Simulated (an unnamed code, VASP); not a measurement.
## Al3BSb2: VASP beside the unnamed code

Contents of INCAR:

```
PREC = Accurate ; ENCUT = 560
EDIFF = 1E-7 ; ISMEAR = 0
SIGMA = 0.2 ; LREAL = F
LASPH = T ; NELM = 120
ALGO = Normal ; ISIF = 3
LWAVE = F ; LCHARG = F
GGA = PE ; IBRION = 2
NSW = 36 ; EDIFFG = -0.08
GGA_COMPAT = F ; NELMIN = 4
```

The input KPOINTS:

```
regular mesh
0
Gamma
  3 3 3
```

File POSCAR:

```
Al3BSb2
1.0
    5.7650000000     -3.3100000000      0.0000000000
    5.7650000000      3.3100000000      0.0000000000
    0.0000000000      0.0000000000      5.7200000000
Al B Sb
6 2 4
Direct
    0.4523000000      0.8369000000      0.4115000000
    0.1631000000      0.5477000000      0.4115000000
    0.8865000000      0.1135000000      0.3470000000
    0.8369000000      0.4523000000      0.9115000000
    0.5477000000      0.1631000000      0.9115000000
    0.1135000000      0.8865000000      0.8470000000
    0.1700000000      0.8300000000      0.4900000000
    0.8300000000      0.1700000000      0.9900000000
    0.5180000000      0.8280000000      0.0000000000
    0.1720000000      0.4820000000      0.0000000000
    0.4820000000      0.1720000000      0.5000000000
    0.8280000000      0.5180000000      0.5000000000
```

Input for the unnamed code:

```yaml
crystal:
  lattice:
    - [5.765, -3.31, 0.0]
    - [5.765, 3.31, 0.0]
    - [0.0, 0.0, 5.72]
  atoms:
    - { symbol: Al, position: [0.4523, 0.8369, 0.4115] }
    - { symbol: Al, position: [0.1631, 0.5477, 0.4115] }
    - { symbol: Al, position: [0.8865, 0.1135, 0.347] }
    - { symbol: Al, position: [0.8369, 0.4523, 0.9115] }
    - { symbol: Al, position: [0.5477, 0.1631, 0.9115] }
    - { symbol: Al, position: [0.1135, 0.8865, 0.847] }
    - { symbol: B, position: [0.17, 0.83, 0.49] }
    - { symbol: B, position: [0.83, 0.17, 0.99] }
    - { symbol: Sb, position: [0.518, 0.828, 0.0] }
    - { symbol: Sb, position: [0.172, 0.482, 0.0] }
    - { symbol: Sb, position: [0.482, 0.172, 0.5] }
    - { symbol: Sb, position: [0.828, 0.518, 0.5] }
basis:
  ecutwfc: 420
kpoints:
  mp_grid: { grid: [3, 3, 3] }
hamiltonian:
  xc: pbe
scf:
  occupations: { method: gaussian, width: 0.2 }
  lower_state_search: "off"
output:
  forces: true
  stress: true
  eigenvalues: true
relax:
  adjacent_minimum: "off"
  f_tol: 0.08
  max_steps: 16
  cell: { stress_tol: 0.8 }
```

Alike in both runs: task relaxation of cell and atoms; functional PBE; k mesh 3 × 3 × 3; occupations gaussian, width 0.2 eV; no spin polarisation.

|  | VASP | unnamed code |
| --- | --- | --- |
| version | VASP 6.6.1 | unnamed code |
| potentials or method | VASP PAW PBE potentials, release 64 (Al, B, Sb_d_GW), cutoff 560 eV | scalar-relativistic, plane waves, PAW |
| valence electrons in the cell | 84 | 84 |

The unnamed code gave:

| Property | Result |
| --- | --- |
| gap on the k mesh at the Fermi level, each at its own relaxed structure (eV) | none |
| relaxed volume (Å³/atom) | 23.65 |
| relaxed length of the cell vector where the two differ most in proportion (Å) | 7.154 |

Q: Estimate VASP's values.

A: gap on the k mesh at the Fermi level, each at its own relaxed structure (eV): none; relaxed volume (Å³/atom): 23.78; relaxed length of the cell vector where the two differ most in proportion (Å): 7.245.

A gap of «none» marks a metal or a gap that the smearing closes.

The k mesh is coarse, so the values compare programs but aren't converged. Spin-orbit coupling is off throughout. Noted on VASP's run: the volume moved by over 15 %.

Time and hardware:

|  | VASP | unnamed code |
| --- | --- | --- |
| wall time | not given | 22 s |
| run on | 1 core | 1 thread |
| processor | Intel Xeon Platinum 8375C (Ice Lake) | AMD EPYC 9R45 (Zen 5) |
| launch command | `mpirun -np 1 vasp_std > vasp.out` | `dft run input.yaml --threads 1 --pin off --max-ram 2560MiB --backend cpu --events-out ev --progress --plain --runs-dir out` |

Each run was timed once on a shared host, so it is rough. The unnamed code's time covers its whole relaxation, of 6 steps. The unnamed code was a development build.
